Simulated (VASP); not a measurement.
The system is MgI2.

```
Mg I
1.0
     4.05328    0.00000    0.00000
    -2.02664    3.60025    0.00000
     0.00000    0.00000    6.87333
Mg I
1 2
Direct
  0.00000 0.00000 0.00000
  0.33309 0.66619 0.24484
  0.66691 0.33381 0.75516
```

This cell differs from its parent crystal: uniaxial x strain -2.5%.

Base run:

```yaml
Program: VASP 6.6.1
Functional: PBE
Potentials_or_basis: VASP PAW PBE potentials, release 64 (Mg, I)
Cutoff: 520 eV
k_mesh: 12 × 12 × 4
Occupations: fermi-dirac, width 0.02 eV
Spin: no spin polarisation
```

Its results: band gap on the k mesh 3.46 eV (least direct gap 3.75 eV); pressure 1.7 GPa; largest force 0.008 eV/Å.

Question: The run is repeated on the same cell with these changes: functional from PBE to r2SCAN; occupations from fermi-dirac, width 0.02 eV to gaussian, width 0.01 eV. What comes out?

Answer: Band gap on the k mesh 4.05 eV (least direct gap 4.57 eV); pressure 1.2 GPa; largest force 0.045 eV/Å.

Caveats: spin-orbit coupling is left out, which moves the levels of the heavy elements; this functional lacks dispersion, which binds layers or chains, so the pressure and a relaxed spacing across them are unreliable (at least some runs); the PAW data sets were made with another functional, which shifts forces and pressure a little (at least some runs).

A k mesh can miss the band edges.

Wall-clock times with 3 atoms in the input: PBE single point, 3.5 min on one MPI rank of virtual AMD Turin; r2SCAN single point, 29 min on one MPI rank of Intel Xeon 8259CL. Launch command: `mpirun -np 1 vasp_std > vasp.out`. This isn't a like-for-like benchmark. The hosts were shared with other jobs, which can slow a run.
